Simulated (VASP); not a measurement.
# Ga3O4 (P-43m) in VASP: single point with PBE

Aim: the single point of Ga3O4 with PBE.

Everything below comes from runs of VASP 6.6.1. Logs are shortened: lines on timing, memory, paths and dates and some standing lists are left out, and cuts for length are marked.

## 1. The cell of the first run

Symmetry: P-43m, No. 215, cubic system. Conventional cell: a = 4.572 Å, b = 4.572 Å, c = 4.572 Å, α = 90.00°, β = 90.00°, γ = 90.00°. Ga (site symmetry -42m) has 4 O at 1.94 Å within 2.6 Å. Within 2.6 Å of O (site symmetry 3m) lie 3 Ga at 1.94 Å.

The cell was generated, and may not be a known phase.

## 2. Single point, PBE

INCAR reads:

```
SYSTEM = Ga3O4
ALGO = Normal ; EDIFF = 1E-6
ENCUT = 600 ; GGA = PE
GGA_COMPAT = .FALSE. ; ISIF = 2
ISMEAR = 0 ; LASPH = .TRUE.
LCHARG = .TRUE. ; LELF = .TRUE.
LREAL = .FALSE. ; LVHAR = .TRUE.
LWAVE = .FALSE. ; NBANDS = 40
NELM = 120 ; PREC = Accurate
SIGMA = 0.1
```

KPOINTS reads:

```
k-points
0
G
  4 4 4
  0 0 0
```

POSCAR reads:

```
Ga3O4
1.0
    4.5721566845      0.0000000000      0.0000000000
    0.0000000000      4.5721566845      0.0000000000
    0.0000000000      0.0000000000      4.5721566845
Ga O
3 4
Direct
    0.0000000000      0.0000000000      0.5000000000
    0.5000000000      0.0000000000      0.0000000000
    0.0000000000      0.5000000000      0.0000000000
    0.7673435285      0.7673435285      0.7673435285
    0.2326564715      0.2326564715      0.7673435285
    0.2326564715      0.7673435285      0.2326564715
    0.7673435285      0.2326564715      0.2326564715
```

Potentials or basis: VASP PAW PBE potentials, release 64 (Ga_d, O).

The run is started by

```bash
$ cat potpaw_PBE.64/Ga_d/POTCAR potpaw_PBE.64/O/POTCAR > POTCAR
$ mpirun -np 1 vasp_std > vasp.out
```

OUTCAR:

```text
SYSTEM = Ga3O4
   EDIFF = 1E-6
   ENCUT = 600
   GGA = PE
   ISIF = 2
   ISMEAR = 0
   LASPH = .TRUE.
   LREAL = .FALSE.
   NELM = 120
   PREC = Accurate

 ion  position               nearest neighbor table
   1  0.000  0.000  0.500-   4 1.94   5 1.94   6 1.94   7 1.94
   2  0.500  0.000  0.000-   4 1.94   5 1.94   6 1.94   7 1.94
   3  0.000  0.500  0.000-   4 1.94   5 1.94   6 1.94   7 1.94
   4  0.767  0.767  0.767-   1 1.94   2 1.94   3 1.94
   5  0.233  0.233  0.767-   1 1.94   2 1.94   3 1.94
   6  0.233  0.767  0.233-   1 1.94   2 1.94   3 1.94
   7  0.767  0.233  0.233-   1 1.94   2 1.94   3 1.94

  LATTYP: Found a simple cubic cell.
 ALAT       =     4.5721566845

  Lattice vectors:

 A1 = (   4.5721566845,   0.0000000000,   0.0000000000)
 A2 = (   0.0000000000,   4.5721566845,   0.0000000000)
 A3 = (   0.0000000000,   0.0000000000,   4.5721566845)

Analysis of symmetry for initial positions (statically):
=====================================================================
 Subroutine PRICEL returns:
 Original cell was already a primitive cell.

 Routine SETGRP: Setting up the symmetry group for a
 simple cubic supercell.

 Subroutine GETGRP returns: Found 24 space group operations
 (whereof 24 operations were pure point group operations)
 out of a pool of 48 trial point group operations.

The static configuration has the point symmetry T_d .

Analysis of symmetry for dynamics (positions and initial velocities):
=====================================================================
 Subroutine PRICEL returns:
 Original cell was already a primitive cell.

 Routine SETGRP: Setting up the symmetry group for a
 simple cubic supercell.

 Subroutine GETGRP returns: Found 24 space group operations
 (whereof 24 operations were pure point group operations)
 out of a pool of 48 trial point group operations.

The dynamic configuration has the point symmetry T_d .

 Subroutine INISYM returns: Found 24 space group operations
 (whereof 24 operations are pure point group operations),
 and found     1 'primitive' translations

----------------------------------------------------------------------------------------

                                     Primitive cell

  volume of cell :      95.5792

  direct lattice vectors                    reciprocal lattice vectors
     4.572156685  0.000000000  0.000000000     0.218715164  0.000000000  0.000000000
     0.000000000  4.572156685  0.000000000     0.000000000  0.218715164  0.000000000
     0.000000000  0.000000000  4.572156685     0.000000000  0.000000000  0.218715164

  length of vectors
     4.572156685  4.572156685  4.572156685     0.218715164  0.218715164  0.218715164

  position of ions in fractional coordinates (direct lattice)
     0.000000000  0.000000000  0.500000000
     0.500000000  0.000000000  0.000000000
     0.000000000  0.500000000  0.000000000
     0.767343528  0.767343528  0.767343528
     0.232656472  0.232656472  0.767343528
     0.232656472  0.767343528  0.232656472
     0.767343528  0.232656472  0.232656472

  ion indices of the primitive-cell ions
   primitive index   ion index
                 1           1
                 2           2
                 3           3
                 4           4
                 5           5
                 6           6
                 7           7

----------------------------------------------------------------------------------------

 KPOINTS: k-points

Automatic generation of k-mesh.
 Grid dimensions read from file:
 generate k-points for:    4    4    4

 Generating k-lattice:

  Cartesian coordinates                     Fractional coordinates (reciprocal lattice)
     0.054678791  0.000000000  0.000000000     0.250000000  0.000000000  0.000000000
     0.000000000  0.054678791  0.000000000     0.000000000  0.250000000  0.000000000
     0.000000000  0.000000000  0.054678791     0.000000000  0.000000000  0.250000000

  Length of vectors
     0.054678791  0.054678791  0.054678791

  Shift w.r.t. Gamma in fractional coordinates (k-lattice)
     0.000000000  0.000000000  0.000000000

 Subroutine IBZKPT returns following result:
 ===========================================

 Found     10 irreducible k-points:

 Following reciprocal coordinates:
            Coordinates               Weight
  0.000000  0.000000  0.000000      1.000000
  0.250000  0.000000  0.000000      6.000000
  0.500000  0.000000  0.000000      3.000000
  0.250000  0.250000  0.000000     12.000000
  0.500000  0.250000  0.000000     12.000000
  0.500000  0.500000  0.000000      3.000000
  0.250000  0.250000  0.250000      8.000000
  0.500000  0.250000  0.250000     12.000000
  0.500000  0.500000  0.250000      6.000000
  0.500000  0.500000  0.500000      1.000000
   k-points           NKPTS =     10   k-points in BZ     NKDIM =     10   number of bands    NBANDS=     40
   number of dos      NEDOS =    301   number of ions     NIONS =      7
   total plane-waves  NPLWV =  64000
   dimension x,y,z NGX =    40 NGY =   40 NGZ =   40
   dimension x,y,z NGXF=    80 NGYF=   80 NGZF=   80
   ions per type =               3   4
   NGX,Y,Z   is equivalent  to a cutoff of  14.54, 14.54, 14.54 a.u.
   NGXF,Y,Z  is equivalent  to a cutoff of  29.09, 29.09, 29.09 a.u.
 SYSTEM =  Ga3O4
   PREC   = accura    normal or accurate (medium, high low for compatibility)
   ISTART =      0    job   : 0-new  1-cont  2-samecut
   ICHARG =      2    charge: 1-file 2-atom 10-const
   ISPIN  =      1    spin polarized calculation?
   LNONCOLLINEAR =      F non collinear calculations
   LSORBIT =      F    spin-orbit coupling
   LASPH  =      T    aspherical Exc in radial PAW
   ENCUT  =  600.0 eV  44.10 Ry    6.64 a.u.   9.13  9.13  9.13*2*pi/ulx,y,z
   NELM   =    120;   NELMIN=  2; NELMDL= -5     # of ELM steps
   EDIFF  = 0.1E-05   stopping-criterion for ELM
   LREAL  =      F    real-space projection
   EDIFFG = 0.1E-04   stopping-criterion for IOM
   NSW    =      0    number of steps for IOM
   IBRION =     -1    ionic relax: 0-MD 1-quasi-New 2-CG
   NFREE  =      0    steps in history (QN), initial steepest desc. (CG)
   ISIF   =      2    stress and relaxation
   ISYM   =      2    0-nonsym 1-usesym 2-fastsym
   POTIM  = 0.5000    time-step for ionic-motion
   TEBEG  =    0.0;   TEEND  =   0.0 temperature during run
   PSTRESS=    0.0 pullay stress
   NELECT =      63.0000    total number of electrons
   NUPDOWN=      -1.0000    fix difference up-down
   EMIN   =  10.00;   EMAX   =-10.00  energy-range for DOS
   EFERMI =   0.00;   METHOD = LEGACY
   ISMEAR =     0;   SIGMA  =   0.10  broadening in eV -4-tet -1-fermi 0-gaus
   EFERMI_NEDOS =   21; number of points for ismear=-14 and -15
   IALGO  =     38    algorithm
   IMIX   =      4    mixing-type and parameters
     AMIX     =   0.40;   BMIX     =  1.00
     AMIX_MAG =   1.60;   BMIX_MAG =  1.00
  volume/ion in A,a.u.               =      13.65        92.14
  Fermi-wavevector in a.u.,A,eV,Ry     =   1.424734  2.692358 27.618032  2.029868
  Thomas-Fermi vector in A             =   2.545194
   LORBIT       =      0    0 simple, 1 ext, 2 COOP (PROOUT), +10 PAW based schemes
   GGA     = PE    functional components
   LHFCALC =     F    Hartree Fock is set to
   AEXX    =    0.0000 exact exchange contribution
   IVDW    =     0    specifies the selected vdW correction
   LEPSILON=     F    determine dielectric tensor
   LRPA    =     F    only Hartree local field effects (RPA)
 non-spin polarized calculation
 Gauss-broadening in eV      SIGMA  =   0.10
  energy-cutoff  :      600.00
  volume of cell :       95.58
 maximum number of plane-waves:      3218
 NGX is ok and might be reduce to    40

 number of electron      63.0000024 magnetization

 Free energy of the ion-electron system (eV)
  ---------------------------------------------------
  ext. energy  EPLUGINS =         0.00000000
  ---------------------------------------------------
  free energy    TOTEN  =       -39.49863273 eV

  energy without entropy =      -39.49157238  energy(sigma->0) =      -39.49510256

 E-fermi :   5.6532     XC(G=0): -10.1857

 val. band max:        5.2092050414   @ k =   0.5000   0.0000   0.0000
 cond. band min:       5.7243641240   @ k =   0.5000   0.2500   0.0000
 fundamental gap:      0.5151590827
 Fermi energy:         5.6531508435

 k-point     1 :       0.0000    0.0000    0.0000
  band No.  band energies     occupation
      1     -16.2542      2.00000
      2     -15.3784      2.00000
      3     -15.3784      2.00000
      4     -15.3784      2.00000
      5     -11.1397      2.00000
      6     -11.1397      2.00000
[... 32 lines left out ...]
     39      13.0995      0.00000
     40      13.4977      0.00000

 k-point     2 :       0.2500    0.0000    0.0000
  band No.  band energies     occupation
      1     -16.1405      2.00000
      2     -15.4839      2.00000
      3     -15.3793      2.00000
      4     -15.3793      2.00000
      5     -11.1307      2.00000
      6     -11.1307      2.00000
[... 32 lines left out ...]
     39      12.7305      0.00000
     40      13.3675      0.00000

 k-point     3 :       0.5000    0.0000    0.0000
  band No.  band energies     occupation
      1     -15.9577      2.00000
      2     -15.6589      2.00000
      3     -15.3801      2.00000
      4     -15.3801      2.00000
      5     -11.1053      2.00000
      6     -11.1053      2.00000
[... 32 lines left out ...]
     39      12.0347      0.00000
     40      12.0710      0.00000

 k-point     4 :       0.2500    0.2500    0.0000
  band No.  band energies     occupation
      1     -16.0386      2.00000
      2     -15.4856      2.00000
      3     -15.4585      2.00000
      4     -15.3906      2.00000
      5     -11.1361      2.00000
      6     -11.1360      2.00000
[... 32 lines left out ...]
     39      12.2556      0.00000
     40      12.4736      0.00000

 k-point     5 :       0.5000    0.2500    0.0000
  band No.  band energies     occupation
      1     -15.8726      2.00000
      2     -15.6309      2.00000
      3     -15.4535      2.00000
      4     -15.4067      2.00000
      5     -11.1401      2.00000
      6     -11.1274      2.00000
[... 32 lines left out ...]
     39      11.6599      0.00000
     40      11.8616      0.00000

 k-point     6 :       0.5000    0.5000    0.0000
  band No.  band energies     occupation
      1     -15.7204      2.00000
      2     -15.5939      2.00000
      3     -15.5939      2.00000
      4     -15.4423      2.00000
      5     -11.1425      2.00000
      6     -11.1425      2.00000
[... 32 lines left out ...]
     39      11.3937      0.00000
     40      11.7403      0.00000

 k-point     7 :       0.2500    0.2500    0.2500
  band No.  band energies     occupation
      1     -15.9499      2.00000
      2     -15.4844      2.00000
      3     -15.4844      2.00000
      4     -15.4427      2.00000
      5     -11.1474      2.00000
      6     -11.1474      2.00000
[... 32 lines left out ...]
     39      12.0062      0.00000
     40      12.0062      0.00000

 k-point     8 :       0.5000    0.2500    0.2500
  band No.  band energies     occupation
      1     -15.8031      2.00000
      2     -15.6131      2.00000
      3     -15.4831      2.00000
      4     -15.4501      2.00000
      5     -11.1603      2.00000
      6     -11.1438      2.00000
[... 32 lines left out ...]
     39      11.6908      0.00000
     40      12.0517      0.00000

 k-point     9 :       0.5000    0.5000    0.2500
  band No.  band energies     occupation
      1     -15.6758      2.00000
      2     -15.5906      2.00000
      3     -15.5906      2.00000
      4     -15.4780      2.00000
      5     -11.1590      2.00000
      6     -11.1590      2.00000
[... 32 lines left out ...]
     39      12.3390      0.00000
     40      12.3434      0.00000

 k-point    10 :       0.5000    0.5000    0.5000
  band No.  band energies     occupation
      1     -15.5873      2.00000
      2     -15.5873      2.00000
      3     -15.5873      2.00000
      4     -15.5573      2.00000
      5     -11.1718      2.00000
      6     -11.1718      2.00000
[... 32 lines left out ...]
     39      11.6639      0.00000
     40      12.8538      0.00000

------------------------ aborting loop because EDIFF is reached ----------------------------------------

  FORCE on cell =-STRESS in cart. coord.  units (eV):
  Direction    XX          YY          ZZ          XY          YZ          ZX
  --------------------------------------------------------------------------------------
  -------------------------------------------------------------------------------------
  Total        0.1181503      0.1181503      0.1181503      0.0000000     -0.0000000      0.0000000
  in kB        1.9805338      1.9805338      1.9805338      0.0000000     -0.0000000      0.0000000
  external PRESSURE =       1.9805338 kB  Pullay stress =       0.0000000 kB

 VOLUME and BASIS-vectors are now :
 -----------------------------------------------------------------------------
  energy-cutoff  :      600.00
  volume of cell :       95.58
      direct lattice vectors                 reciprocal lattice vectors
     4.572156685  0.000000000  0.000000000     0.218715164  0.000000000  0.000000000
     0.000000000  4.572156685  0.000000000     0.000000000  0.218715164  0.000000000
     0.000000000  0.000000000  4.572156685     0.000000000  0.000000000  0.218715164

 POSITION                                       TOTAL-FORCE (eV/Angst)
 -----------------------------------------------------------------------------------
      0.00000      0.00000      2.28608         0.000000     -0.000000      0.000000
      2.28608      0.00000      0.00000         0.000000     -0.000000      0.000000
      0.00000      2.28608      0.00000         0.000000     -0.000000      0.000000
      3.50841      3.50841      3.50841        -0.012433     -0.012433     -0.012433
      1.06374      1.06374      3.50841         0.012433      0.012433     -0.012433
      1.06374      3.50841      1.06374         0.012433     -0.012433      0.012433
      3.50841      1.06374      1.06374        -0.012433      0.012433      0.012433
 -----------------------------------------------------------------------------------
    total drift:                                0.000000      0.000000      0.000000

  FREE ENERGIE OF THE ION-ELECTRON SYSTEM (eV)
  ---------------------------------------------------
  free  energy   TOTEN  =       -39.4986327281 eV

  energy  without entropy=      -39.4915723823  energy(sigma->0) =      -39.49510256
```

Wall time 65 s (1 thread of Intel Xeon (Emerald Rapids), shared host); peak memory 0.25 GiB.

What came out:

| Property | Result |
| --- | --- |
| Free energy | -39.4986 eV |
| Pressure | 0.2 GPa |
| Largest force | 0.022 eV/Å |
| Band gap on the k mesh | zero (an odd number of electrons rules out a gap without spin polarisation) |

Forces on the atoms (eV/Å):
```
Ga   0.000  0.000  0.000
Ga   0.000  0.000  0.000
Ga   0.000  0.000  0.000
O   -0.012 -0.012 -0.012
O    0.012  0.012 -0.012
O    0.012 -0.012  0.012
O   -0.012  0.012  0.012
```

Levels at points of the mesh, in eV from the Fermi level:
```csv
k point,band 29,band 30,band 31,band 32,band 33,band 34
"(0.00, 0.00, 0.00)",-4.43,-4.43,-4.43,-3.16,1.22,1.22
"(0.50, 0.00, 0.00)",-5.21,-4.63,-4.63,-0.44,0.43,3.20
"(0.50, 0.50, 0.00)",-5.10,-4.51,-4.51,1.22,1.22,1.40
"(0.50, 0.50, 0.50)",-4.43,-4.43,-4.43,0.38,0.38,0.38
```

Caveat: an odd number of electrons without spin polarisation forces a metal; a magnetic or distorted state may lie lower.

The gap in the log of VASP goes by the Fermi energy; the results here count the filled bands.